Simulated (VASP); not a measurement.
Write the native input for VASP 6.6.1 that does the following.

| Property | Result |
| --- | --- |
| Task | single point |
| Functional | PBEsol |
| Potentials or basis | VASP PAW PBE potentials, release 64 (Pb_d) |
| Cutoff | 520 eV |
| k mesh | 18 × 18 × 10 |
| Occupations | gaussian, width 0.15 eV |
| Spin | no spin polarisation |
| Dipole correction | no |
| Further INCAR settings | ALGO = Fast; EDIFF = 1e-06; NBANDS = 21 |

The structure of Pb lies in POSCAR:

```
Pb
1.0
    3.7584007458      0.0000000000      0.0000000000
   -1.8792003729      3.2548705235      0.0000000000
    0.0000000000      0.0000000000      6.0372000000
Pb
2
Direct
    0.3333333333      0.6666666667      0.2500000000
    0.6666666667      0.3333333333      0.7500000000
```

This isn't the form of Pb at room conditions, which is fcc.

This cell differs from its parent crystal: strain +0.080 along x and y, +0.080 along z.

The input as run:

INCAR

```
PREC = Accurate
ENCUT = 520
EDIFF = 1E-6
ISMEAR = 0
SIGMA = 0.15
LREAL = F
LASPH = T
NELM = 100
ALGO = Fast
ISIF = 2
LWAVE = F
LCHARG = F
GGA = PS
NBANDS = 21
```

KPOINTS

```
regular mesh
0
Gamma
  18 18 10
```

Potentials or basis: VASP PAW PBE potentials, release 64 (Pb_d).

Launch:

```bash
$ cat potpaw_PBE.64/Pb_d/POTCAR > POTCAR
$ mpirun -np 1 vasp_std > vasp.out
```

It gave:

The pressure is -6.0 GPa. The band gap on the k mesh is zero (bands 14 and 15 overlap by 6.12 eV).

Caveat: the cell differs from its parent crystal (strain +0.080 along x and y, +0.080 along z); the cell stands under tension; the PAW data sets were made with another functional, which shifts forces and pressure a little; spin-orbit coupling is left out, which moves the levels of the heavy elements.

It took 4.4 min on 1 thread of Intel(R) Xeon(R) Platinum 8375C CPU @ 2.90GHz (Ice Lake) (shared host), peak memory 0.38 GiB.
